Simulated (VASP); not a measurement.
# Zn4HO4 (a cell with a defect) in VASP: notebook

The runs below take Zn4HO4 (a cell with a defect) through single point, with PBEsol.

Everything below comes from runs of VASP 6.6.1. Logs are shortened: lines on timing, memory, paths and dates and some standing lists are left out, and cuts for length are marked.

## (1) The cell of the first run

The cell holds a defect, 9 atoms: a = 5.515 Å, b = 5.515 Å, c = 3.243 Å, α = 90.00°, β = 90.00°, γ = 90.00°.

## (2) Single point, PBEsol

Contents of INCAR:

```
SYSTEM = Zn4HO4
PREC = Accurate
ENCUT = 1000
EDIFF = 1E-6
ISMEAR = 0
SIGMA = 0.05
LREAL = .FALSE.
LASPH = .TRUE.
NELM = 120
ALGO = Normal
ISIF = 2
LWAVE = .FALSE.
LCHARG = .FALSE.
GGA = PS
NBANDS = 46
GGA_COMPAT = .FALSE.
```

Contents of KPOINTS:

```
Automatic mesh
0
G
  4 4 8
  0 0 0
```

Contents of POSCAR:

```
Zn4HO4
1.0
    5.5148137916      0.0000000000      0.0000000000
    0.0000000000      5.5148137916      0.0000000000
    0.0000000000      0.0000000000      3.2430062931
Zn O H
4 4 1
Direct
    0.1820657240      0.1820657240      0.5000000000
    0.8179342760      0.8179342760      0.5000000000
    0.6820657240      0.3179342760      0.0000000000
    0.3179342760      0.6820657240      0.0000000000
    0.8180023132      0.1819976868      0.5000000000
    0.1819976868      0.8180023132      0.5000000000
    0.6819976868      0.6819976868      0.0000000000
    0.3180023132      0.3180023132      0.0000000000
    1.0000405349     -0.1180023132      0.4000000000
```

Potentials or basis: VASP PAW PBE potentials, release 64 (Zn, O_h, H_h).

Run with:

```sh
$ cat potpaw_PBE.64/Zn/POTCAR potpaw_PBE.64/O_h/POTCAR potpaw_PBE.64/H_h/POTCAR > POTCAR
$ mpirun -np 1 vasp_std > vasp.out
```

OUTCAR:

```text
SYSTEM = Zn4HO4
   PREC = Accurate
   ENCUT = 1000
   EDIFF = 1E-6
   ISMEAR = 0
   LREAL = .FALSE.
   LASPH = .TRUE.
   NELM = 120
   ISIF = 2
   GGA = PS

 ion  position               nearest neighbor table
   1  0.182  0.182  0.500-   8 1.94   8 1.94   9 1.96   6 2.01   5 2.01   2 2.84
   2  0.818  0.818  0.500-   9 1.11   7 1.94   7 1.94   6 2.01   5 2.01   1 2.84
   3  0.682  0.318  0.000-   5 1.94   5 1.94   8 2.01   7 2.01   4 2.84
   4  0.318  0.682  0.000-   6 1.94   6 1.94   8 2.01   7 2.01   3 2.84
   5  0.818  0.182  0.500-   3 1.94   3 1.94   1 2.01   2 2.01
   6  0.182  0.818  0.500-   9 1.11   4 1.94   4 1.94   2 2.01   1 2.01
   7  0.682  0.682  0.000-   2 1.94   2 1.94   4 2.01   3 2.01
   8  0.318  0.318  0.000-   1 1.94   1 1.94   4 2.01   3 2.01
   9  0.000  0.882  0.400-   6 1.11   2 1.11   1 1.96

  LATTYP: Found a simple tetragonal cell.
 ALAT       =     5.5148137916
 C/A-ratio  =     0.5880536344

  Lattice vectors:

 A1 = (   5.5148137916,   0.0000000000,   0.0000000000)
 A2 = (   0.0000000000,   5.5148137916,   0.0000000000)
 A3 = (   0.0000000000,   0.0000000000,   3.2430062931)

Analysis of symmetry for initial positions (statically):
=====================================================================
 Subroutine PRICEL returns:
 Original cell was already a primitive cell.

 Routine SETGRP: Setting up the symmetry group for a
 simple tetragonal supercell.

 Subroutine GETGRP returns: Found  1 space group operations
 (whereof  1 operations were pure point group operations)
 out of a pool of 16 trial point group operations.

The static configuration has the point symmetry C_1 .

Analysis of symmetry for dynamics (positions and initial velocities):
=====================================================================
 Subroutine PRICEL returns:
 Original cell was already a primitive cell.

 Routine SETGRP: Setting up the symmetry group for a
 simple tetragonal supercell.

 Subroutine GETGRP returns: Found  1 space group operations
 (whereof  1 operations were pure point group operations)
 out of a pool of 16 trial point group operations.

The dynamic configuration has the point symmetry C_1 .

 Subroutine INISYM returns: Found  1 space group operations
 (whereof  1 operations are pure point group operations),
 and found     1 'primitive' translations

----------------------------------------------------------------------------------------

                                     Primitive cell

  volume of cell :      98.6301

  direct lattice vectors                    reciprocal lattice vectors
     5.514813792  0.000000000  0.000000000     0.181329785  0.000000000  0.000000000
     0.000000000  5.514813792  0.000000000     0.000000000  0.181329785  0.000000000
     0.000000000  0.000000000  3.243006293     0.000000000  0.000000000  0.308355862

  length of vectors
     5.514813792  5.514813792  3.243006293     0.181329785  0.181329785  0.308355862

  position of ions in fractional coordinates (direct lattice)
     0.182065724  0.182065724  0.500000000
     0.817934276  0.817934276  0.500000000
     0.682065724  0.317934276  0.000000000
     0.317934276  0.682065724  0.000000000
     0.818002313  0.181997687  0.500000000
     0.181997687  0.818002313  0.500000000
     0.681997687  0.681997687  0.000000000
     0.318002313  0.318002313  0.000000000
     0.000040535  0.881997687  0.400000000

  ion indices of the primitive-cell ions
   primitive index   ion index
                 1           1
                 2           2
                 3           3
                 4           4
                 5           5
                 6           6
                 7           7
                 8           8
                 9           9

----------------------------------------------------------------------------------------

 KPOINTS: Automatic mesh

Automatic generation of k-mesh.
 Grid dimensions read from file:
 generate k-points for:    4    4    8

 Generating k-lattice:

[... 44 lines left out ...]
  energy-cutoff  :     1000.00
  volume of cell :       98.63
 maximum number of plane-waves:      7121
 NGX is ok and might be reduce to    60

 number of electron      73.0000003 magnetization

 Free energy of the ion-electron system (eV)
  ---------------------------------------------------
  ext. energy  EPLUGINS =         0.00000000
  ---------------------------------------------------
  free energy    TOTEN  =       -35.93267852 eV

  energy without entropy =      -35.93198526  energy(sigma->0) =      -35.93233189

 E-fermi :   4.4817     XC(G=0): -11.0995

 val. band max:        4.4704165956   @ k =   0.0000   0.5000   0.0000
 cond. band min:       4.5478381941   @ k =   0.5000   0.5000   0.0000
 fundamental gap:      0.0774215985
 Fermi energy:         4.4816903280

 k-point     1 :       0.0000    0.0000    0.0000
  band No.  band energies     occupation
      1     -18.9784      2.00000
      2     -16.3127      2.00000
      3     -15.8363      2.00000
      4     -15.6758      2.00000
      5      -8.9378      2.00000
      6      -5.7804      2.00000
[... 38 lines left out ...]
     45      11.4370      0.00000
     46      12.0785      0.00000

 k-point     2 :       0.2500    0.0000    0.0000
  band No.  band energies     occupation
      1     -18.9667      2.00000
      2     -16.3043      2.00000
      3     -15.8585      2.00000
      4     -15.6801      2.00000
      5      -8.9620      2.00000
      6      -5.7859      2.00000
[... 38 lines left out ...]
     45      11.5972      0.00000
     46      12.4060      0.00000

 k-point     3 :       0.0000    0.2500    0.0000
  band No.  band energies     occupation
      1     -18.9705      2.00000
      2     -16.2709      2.00000
      3     -15.9237      2.00000
      4     -15.6419      2.00000
      5      -8.9373      2.00000
      6      -5.7853      2.00000
[... 1018 lines left out ...]
     45      11.2095      0.00000
     46      11.7009      0.00000

 k-point    24 :       0.5000   -0.2500    0.1250
  band No.  band energies     occupation
      1     -18.9203      2.00000
      2     -16.1886      2.00000
      3     -15.8946      2.00000
      4     -15.6864      2.00000
      5      -8.9622      2.00000
      6      -5.8132      2.00000
[... 38 lines left out ...]
     45      11.4568      0.00000
     46      11.8403      0.00000

 [... further k-points ...]

------------------------ aborting loop because EDIFF is reached ----------------------------------------

  FORCE on cell =-STRESS in cart. coord.  units (eV):
  Direction    XX          YY          ZZ          XY          YZ          ZX
  --------------------------------------------------------------------------------------
  -------------------------------------------------------------------------------------
  Total       22.1712031      7.7426164      6.8390220      5.3754180     -1.1898026     -4.5290275
  in kB      360.1557431    125.7734083    111.0951459     87.3199188    -19.3275141    -73.5708948
  external PRESSURE =     199.0080991 kB  Pullay stress =       0.0000000 kB

 VOLUME and BASIS-vectors are now :
 -----------------------------------------------------------------------------
  energy-cutoff  :     1000.00
  volume of cell :       98.63
      direct lattice vectors                 reciprocal lattice vectors
     5.514813792  0.000000000  0.000000000     0.181329785  0.000000000  0.000000000
     0.000000000  5.514813792  0.000000000     0.000000000  0.181329785  0.000000000
     0.000000000  0.000000000  3.243006293     0.000000000  0.000000000  0.308355862

 POSITION                                       TOTAL-FORCE (eV/Angst)
 -----------------------------------------------------------------------------------
      1.00406      1.00406      1.62150         0.507306      1.635513      0.165921
      4.51076      4.51076      1.62150       -16.044485     -5.157517      5.021919
      3.76147      1.75335      0.00000        -0.045790     -0.052080      0.005763
      1.75335      3.76147      0.00000         0.689158     -0.822531      0.031886
      4.51113      1.00368      1.62150         0.099905     -0.018953      0.036822
      1.00368      4.51113      1.62150         1.803363     -0.251571      0.017018
      3.76109      3.76109      0.00000        -0.265955      0.037809     -0.249159
      1.75372      1.75372      0.00000        -0.063245      0.033620     -0.016977
      0.00022      4.86405      1.29720        13.319745      4.595709     -5.013193
 -----------------------------------------------------------------------------------
    total drift:                               -0.000638      0.000687     -0.000484

  FREE ENERGIE OF THE ION-ELECTRON SYSTEM (eV)
  ---------------------------------------------------
  free  energy   TOTEN  =       -35.9326785183 eV

  energy  without entropy=      -35.9319852618  energy(sigma->0) =      -35.93233189
```

Wall time 8.9 min (1 thread of Intel Xeon 6975P-C (Granite Rapids), shared host); peak memory 0.79 GiB.

What came out:

```yaml
Free_energy: -35.9327 eV
Pressure: 19.9 GPa
Largest_force: 17.585 eV/Å
Band_gap_on_the_k_mesh: zero (an odd number of electrons rules out a gap without spin polarisation)
```

Forces in eV/Å, atoms in the order of the input:
```
Zn    0.507   1.636   0.166
Zn  -16.044  -5.158   5.022
Zn   -0.046  -0.052   0.006
Zn    0.689  -0.823   0.032
O     0.100  -0.019   0.037
O     1.803  -0.252   0.017
O    -0.266   0.038  -0.249
O    -0.063   0.034  -0.017
H    13.320   4.596  -5.013
```

Stress tensor (GPa, compression positive):
```
36.02  8.73 -7.36
 8.73 12.58 -1.93
-7.36 -1.93 11.11
```

Caveat: the PAW data sets were made with another functional, which shifts forces and pressure a little; an odd number of electrons without spin polarisation forces a metal; a magnetic or distorted state may lie lower.

## (3) Single point, PBEsol

Contents of INCAR:

```
  ALGO = Normal
  EDIFF = 1E-6
  ENCUT = 1000
  GGA = PS
  GGA_COMPAT = F
  ISIF = 2
  ISMEAR = 0
  LASPH = T
  LCHARG = T
  LELF = T
  LREAL = F
  LVHAR = T
  LWAVE = F
  NBANDS = 46
  NELM = 120
  PREC = Accurate
  SIGMA = 0.05
```

Contents of KPOINTS:

```
k-points
0
Gamma
  4 4 8
```

Edit POSCAR of step 2 so:

```diff
@@ -16,2 +16,2 @@
     0.3180023132      0.3180023132      0.0000000000
-    1.0000405349     -0.1180023132      0.4000000000
+    1.0000405349     -0.1180023132      0.3000000000
```

Potentials or basis: VASP PAW PBE potentials, release 64 (Zn, O_h, H_h).

Run with:

```sh
$ cat potpaw_PBE.64/Zn/POTCAR potpaw_PBE.64/O_h/POTCAR potpaw_PBE.64/H_h/POTCAR > POTCAR
$ mpirun -np 1 vasp_std > vasp.out
```

It took 7.8 min on 1 thread of AMD EPYC 9R45 (Zen 5), shared host; peak memory 0.76 GiB.

Results (log left out):

```yaml
Free_energy: -37.6134 eV
Pressure: 14.3 GPa
Largest_force: 9.518 eV/Å
Band_gap_on_the_k_mesh: zero (an odd number of electrons rules out a gap without spin polarisation)
```

Forces in eV/Å, atoms in the order of the input:
```
Zn   0.285  1.151  0.218
Zn  -7.858 -2.422  4.792
Zn   0.000 -0.087 -0.002
Zn   0.668 -0.729 -0.012
O   -0.053  0.275  0.142
O    1.228 -0.073  0.032
O   -0.377 -0.053 -0.502
O   -0.048  0.043 -0.008
H    6.156  1.895 -4.661
```

Stress tensor (GPa, compression positive):
```
21.28  3.81 -6.38
 3.81  9.73 -0.95
-6.38 -0.95 11.88
```

Levels at points of the mesh, in eV from the Fermi level:
| k point | band 32 | band 33 | band 34 | band 35 | band 36 | band 37 | band 38 | band 39 | band 40 | band 41 |
| --- | --- | --- | --- | --- | --- | --- | --- | --- | --- | --- |
| (0.00, 0.00, 0.00) | -3.79 | -3.57 | -3.19 | -2.95 | -2.83 | -2.69 | 1.48 | 2.19 | 3.02 | 4.28 |
| (0.50, 0.00, 0.00) | -4.46 | -3.65 | -3.39 | -3.33 | -3.24 | -0.51 | 0.16 | 2.13 | 3.02 | 4.36 |
| (0.00, 0.50, 0.00) | -4.26 | -4.01 | -3.79 | -3.13 | -3.02 | -0.73 | 0.28 | 2.46 | 2.91 | 4.12 |
| (0.50, 0.50, 0.00) | -4.30 | -3.87 | -3.60 | -3.59 | -3.58 | -0.15 | 1.24 | 1.64 | 1.72 | 3.89 |
| (0.00, 0.00, 0.50) | -4.97 | -4.71 | -4.57 | -4.26 | -4.13 | 0.86 | 2.76 | 3.32 | 4.74 | 4.99 |
| (0.50, 0.00, 0.50) | -4.90 | -4.72 | -4.36 | -4.03 | -3.81 | 0.47 | 2.82 | 3.24 | 3.74 | 4.20 |
| (0.00, 0.50, 0.50) | -4.73 | -4.60 | -4.30 | -4.13 | -3.85 | 0.79 | 2.87 | 3.24 | 3.75 | 3.96 |
| (0.50, 0.50, 0.50) | -4.59 | -4.21 | -4.20 | -4.12 | -3.98 | 0.21 | 2.39 | 2.52 | 2.80 | 4.59 |

Caveat: the PAW data sets were made with another functional, which shifts forces and pressure a little; an odd number of electrons without spin polarisation forces a metal; a magnetic or distorted state may lie lower.

## (4) Single point, PBEsol

Contents of INCAR:

```
SYSTEM = Zn4HO4
PREC = Accurate
ENCUT = 1000
EDIFF = 1E-6
ISMEAR = 0
SIGMA = 0.05
LREAL = .False.
LASPH = .True.
NELM = 120
ALGO = Normal
ISIF = 2
LWAVE = .False.
LCHARG = .True.
GGA = PS
LELF = .True.
LVHAR = .True.
NBANDS = 46
GGA_COMPAT = .False.
```

Contents of KPOINTS:

```
Automatic mesh
0
Gamma
  4 4 8
  0 0 0
```

Edit POSCAR of step 3 so:

```diff
@@ -16,2 +16,2 @@
     0.3180023132      0.3180023132      0.0000000000
-    1.0000405349     -0.1180023132      0.3000000000
+    1.0000405349     -0.2180023132      0.4000000000
```

Run with:

```sh
$ cat potpaw_PBE.64/Zn/POTCAR potpaw_PBE.64/O_h/POTCAR potpaw_PBE.64/H_h/POTCAR > POTCAR
$ mpirun -np 1 vasp_std > vasp.out
```

Run time: 13 min. Hardware: 1 thread of Intel Xeon Platinum 8559C (Emerald Rapids), shared host; peak memory 0.79 GiB.

Results (log left out):

```yaml
Free_energy: -35.4225 eV
Pressure: 21.4 GPa
Largest_force: 21.119 eV/Å
Band_gap_on_the_k_mesh: zero (an odd number of electrons rules out a gap without spin polarisation)
```

Forces in eV/Å, atoms in the order of the input:
```
Zn    0.009   1.038   0.029
Zn  -19.869   3.742   6.103
Zn    0.025  -0.094   0.002
Zn    0.976  -0.953  -0.131
O     0.126  -0.296   0.024
O     2.375   0.357   0.272
O    -0.378   0.151  -0.156
O    -0.052   0.039   0.002
H    16.787  -3.983  -6.145
```

Stress tensor (GPa, compression positive):
```
43.32 -5.78 -9.61
-5.78  8.27  2.48
-9.61  2.48 12.53
```

Levels at points of the mesh, in eV from the Fermi level:
```tsv
k point	band 34	band 35	band 36	band 37	band 38	band 39
(0.00, 0.00, 0.00)	-3.46	-3.18	-3.04	-2.85	1.28	1.91
(0.50, 0.00, 0.00)	-3.64	-3.57	-3.43	-0.53	-0.17	2.00
(0.00, 0.50, 0.00)	-4.15	-3.32	-3.20	-0.85	0.03	2.47
(0.50, 0.50, 0.00)	-3.87	-3.80	-3.74	0.03	0.93	1.22
(0.00, 0.00, 0.50)	-4.80	-4.47	-4.38	1.31	2.38	3.59
(0.50, 0.00, 0.50)	-4.67	-4.23	-4.05	0.69	2.46	3.09
(0.00, 0.50, 0.50)	-4.54	-4.36	-4.12	1.35	2.52	2.99
(0.50, 0.50, 0.50)	-4.44	-4.32	-4.20	0.46	2.01	2.41
```

Caveat: the PAW data sets were made with another functional, which shifts forces and pressure a little; an odd number of electrons without spin polarisation forces a metal; a magnetic or distorted state may lie lower.

## (5) Single point, PBEsol

Contents of INCAR:

```
  ALGO = Normal
  EDIFF = 1E-6
  ENCUT = 1000
  GGA = PS
  GGA_COMPAT = F
  ISIF = 2
  ISMEAR = 0
  LASPH = T
  LCHARG = F
  LREAL = F
  LWAVE = F
  NBANDS = 46
  NELM = 120
  PREC = Accurate
  SIGMA = 0.05
```

Contents of KPOINTS:

```
k-points
0
Gamma
  4 4 8
```

Edit POSCAR of step 4 so:

```diff
@@ -16,2 +16,2 @@
     0.3180023132      0.3180023132      0.0000000000
-    1.0000405349     -0.2180023132      0.4000000000
+    1.0000405349     -0.2180023132      0.2000000000
```

Run with:

```sh
$ cat potpaw_PBE.64/Zn/POTCAR potpaw_PBE.64/O_h/POTCAR potpaw_PBE.64/H_h/POTCAR > POTCAR
$ mpirun -np 1 vasp_std > vasp.out
```

Run time: 10 min. Hardware: 1 thread of AMD EPYC 9R45 (Zen 5), shared host; peak memory 0.76 GiB.

Results (log left out):

```
Free energy            : -38.6939 eV
Pressure               : 10.2 GPa
Largest force          : 4.340 eV/Å
Band gap on the k mesh : zero (an odd number of electrons rules out a gap without spin polarisation)
```

Forces on the atoms (eV/Å):
```
Zn   0.001  0.456  0.035
Zn  -3.215  0.554  2.863
Zn   0.008 -0.164 -0.005
Zn   0.705 -0.640 -0.234
O   -0.017  0.017  0.075
O    0.908  0.292  0.397
O   -0.798 -0.096 -0.570
O    0.025  0.041  0.037
H    2.382 -0.459 -2.597
```

Stress tensor (GPa, compression positive):
```
13.39 -0.87 -3.18
-0.87  5.29  2.13
-3.18  2.13 11.89
```

Levels at points of the mesh, in eV from the Fermi level:
```csv
k point,band 32,band 33,band 34,band 35,band 36,band 37,band 38,band 39,band 40,band 41
"(0.00, 0.00, 0.00)",-3.45,-3.16,-2.72,-2.62,-2.49,-2.43,1.11,2.58,3.73,4.51
"(0.50, 0.00, 0.00)",-4.07,-3.14,-3.00,-2.95,-2.86,-0.57,0.57,2.15,3.37,5.06
"(0.00, 0.50, 0.00)",-3.86,-3.52,-3.32,-2.76,-2.65,-0.96,0.70,2.78,3.48,4.26
"(0.50, 0.50, 0.00)",-3.88,-3.34,-3.26,-3.22,-3.20,-0.42,1.65,1.96,2.08,4.62
"(0.00, 0.00, 0.50)",-4.52,-4.41,-4.27,-3.83,-3.78,1.01,3.17,3.75,5.05,5.30
"(0.50, 0.00, 0.50)",-4.41,-4.33,-4.08,-3.57,-3.50,0.25,3.20,3.56,4.13,4.75
"(0.00, 0.50, 0.50)",-4.47,-4.12,-3.99,-3.62,-3.53,0.88,3.25,3.80,4.02,4.36
"(0.50, 0.50, 0.50)",-4.02,-3.95,-3.93,-3.70,-3.66,0.09,2.75,2.98,3.31,4.75
```

Caveat: the PAW data sets were made with another functional, which shifts forces and pressure a little; an odd number of electrons without spin polarisation forces a metal; a magnetic or distorted state may lie lower.

## (6) Summary

| cell | gap on the mesh (eV) | pressure (GPa) | largest force (eV/Å) |
| --- | --- | --- | --- |
| as given, atomic positions A | none | 19.9 | 17.59 |
| as given, atomic positions B | none | 14.3 | 9.52 |
| as given, atomic positions C | none | 21.4 | 21.12 |
| as given, atomic positions D | none | 10.2 | 4.34 |

Alike in all rows: task single point; level PBEsol; potentials or basis VASP PAW PBE potentials, release 64 (Zn, O_h, H_h); no spin polarisation; k mesh 4 × 4 × 8; cutoff (eV) 1000; smearing gaussian 0.05 eV.

Caveats: the PAW data sets were made with another functional, which shifts forces and pressure a little; an odd number of electrons without spin polarisation forces a metal; a magnetic or distorted state may lie lower.

Absolute energies hang on the potentials; compare differences alone.

The gap in the log of VASP goes by the Fermi energy; the results here count the filled bands.